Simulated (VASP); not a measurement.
Here is a VASP 6.6.1 calculation.

File INCAR:

```
ALGO = Normal
EDIFF = 1E-8
ENCUT = 600
GGA = PS
IBRION = 6
ISIF = 3
ISMEAR = 0
LASPH = T
LCHARG = F
LREAL = F
LWAVE = F
NELM = 60
NFREE = 2
NSW = 1
POTIM = 0.015
PREC = Accurate
SIGMA = 0.01
```

File KPOINTS:

```
k-points
0
Gamma
  10 10 10
```

POSCAR

```
BP
1.0
    0.0000000000      2.2275585372      2.2275585372
    2.2275585372      0.0000000000      2.2275585372
    2.2275585372      2.2275585372      0.0000000000
B P
1 1
Direct
    0.0000000000      0.0000000000      0.0000000000
    0.7500000000      0.7500000000      0.7500000000
```

Potentials or basis: VASP PAW PBE potentials, release 64 (B, P).

Command:

```sh
$ cat potpaw_PBE.64/B/POTCAR potpaw_PBE.64/P/POTCAR > POTCAR
$ mpirun -np 1 vasp_std > vasp.out
```

Estimate the elastic constants C11, C12, C44.

382, 108, 203 GPa.

What does it give for the Voigt bulk modulus?

199 GPa.

What does it give for the highest phonon frequency at Γ, LO-TO splitting left out?

847 cm⁻¹.

Phonon frequencies in cm⁻¹ (negative: imaginary):
```tsv
q point	frequencies
(0.000, 0.000, 0.000)	0 0 0 847 847 847
```

Pressure term: the cell is under a pressure of 8.1 GPa, the mean of the first three numbers on the first "in kB" line of OUTCAR. By convention, VASP's IBRION = 6 tables give the curvature of the energy in logarithmic strain, while the moduli and stability follow from the slopes of stress against strain. In a stressed cell the two differ by the pressure in the nine constants of the upper-left block (C11, C12, …, C33). So 8.1 GPa was added to those nine, and the others, such as C44, are unchanged. That makes C11 382 GPa in place of 374, and the Voigt bulk modulus 199 GPa in place of 191.

Caveat: the cell is under stress, which shifts elastic constants; the PAW data sets were made with another functional, which shifts forces and pressure a little.

Time and hardware: the PBEsol elastic-constant run behind this (2 atoms in its input) needed 7.6 min of wall time on one MPI rank of Intel Xeon Platinum 8488C (Sapphire Rapids). The host was shared with other jobs.
